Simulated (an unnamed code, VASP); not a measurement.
## MoS2: VASP beside the unnamed code

POSCAR

```
MoS2
1.0
    3.2475473111      0.0000000000      0.0000000000
   -1.6237736555      2.7573122269      0.0000000000
    0.0000000000      0.0000000000     30.5725179208
Mo S
1 2
Direct
    0.3326505390      0.6653010781      0.2943820337
    0.6670080638      0.3340161276      0.3448273977
    0.6670080638      0.3340161276      0.2439366697
```

File INCAR.step1:

```
PREC     = Accurate       # precision mode
ENCUT    = 520            # plane-wave cutoff, eV
EDIFF    = 1E-5           # SCF threshold, eV
ISMEAR   = 0              # smearing method
SIGMA    = 0.01           # smearing width, eV
LREAL    = False          # projectors in reciprocal space
LASPH    = True           # aspherical terms in the spheres
NELM     = 60             # most SCF steps
ALGO     = Normal         # electronic algorithm
ISIF     = 2              # what is computed and relaxed
LWAVE    = True           # write WAVECAR
LCHARG   = False          # write CHGCAR
LDIPOL   = True         
IDIPOL   = 3            
DIPOL    = 0.5 0.5 0.294
NBANDS   = 20             # bands
GGA      = PE             # functional
```

File INCAR.step2:

```
PREC     = Accurate       # precision mode
ENCUT    = 520            # plane-wave cutoff, eV
EDIFF    = 1E-6           # SCF threshold, eV
ISMEAR   = 0              # smearing method
SIGMA    = 0.01           # smearing width, eV
LREAL    = False          # projectors in reciprocal space
LASPH    = True           # aspherical terms in the spheres
NELM     = 60             # most SCF steps
ALGO     = Normal         # electronic algorithm
ISIF     = 2              # what is computed and relaxed
LWAVE    = False          # write WAVECAR
LCHARG   = False          # write CHGCAR
LDIPOL   = True         
IDIPOL   = 3            
DIPOL    = 0.5 0.5 0.294
GGA      = PE             # functional
LHFCALC  = True           # exact exchange
HFSCREEN = 0.2079         # screening, 1/A
PRECFOCK = Normal       
NBANDS   = 20             # bands
ISTART   = 1
```

KPOINTS

```
regular mesh
0
Gamma
  6 6 1
```

Input for the unnamed code:

```yaml
crystal:
  lattice:
    - [3.2475473111, 0.0, 0.0]
    - [-1.6237736555, 2.7573122269, 0.0]
    - [0.0, 0.0, 30.5725179208]
  atoms:
    - { symbol: Mo, position: [0.332650539, 0.6653010781, 0.2943820337] }
    - { symbol: S, position: [0.6670080638, 0.3340161276, 0.3448273977] }
    - { symbol: S, position: [0.6670080638, 0.3340161276, 0.2439366697] }
  periodic: [true, true, false]
kpoints:
  mp_grid: { grid: [6, 6, 1] }
  band_path:
    path:
      - [0.0, 0.0, 0.0]
      - [0.5, 0.0, 0.0]
      - [0.3333333333, 0.3333333333, 0.0]
      - [0.341146, 0.328125, 0.0]
    npoints: 1
hamiltonian:
  xc: hse06
scf:
  occupations: { method: fixed }
  n_extra_bands: 4
output:
  forces: true
  stress: true
  eigenvalues: true
```

Change from the starting cell: uniaxial_x strain +2.0%.

Alike in both runs: task single point; functional HSE06; k mesh 6 × 6 × 1; no spin polarisation.

|  | VASP | unnamed code |
| --- | --- | --- |
| version | VASP 6.6.1 | unnamed code |
| potentials or method | VASP PAW PBE potentials, release 64 (Mo_sv, S) | plane waves, PAW |
| plane-wave cutoff (eV) | 520 | 420 |
| occupations | gaussian, width 0.01 eV | fixed |
| valence electrons in the cell | 26 | 26 |

```tsv
	VASP	unnamed code	unnamed code less VASP
gap on the k mesh at the Fermi level (eV)	1.86	1.85	-0.015
rms of the force components (eV/Å)	0.157	0.144	-0.0129
```

Atom by atom the forces differ by 0.013 eV/Å (rms over components). The unnamed code's warnings: stress exchange threshold loose, stress scf threshold loose.

Time and hardware:

- unnamed code: 19 s of wall time on 1 NVIDIA H100 GPU, with 2 threads of an AMD EPYC 7R13 (Zen 3).

Each time is that of a single run on a shared host, so it is rough. A run may also have computed things that aren't shown. The unnamed code was a development build. These times show the scale of the cost.
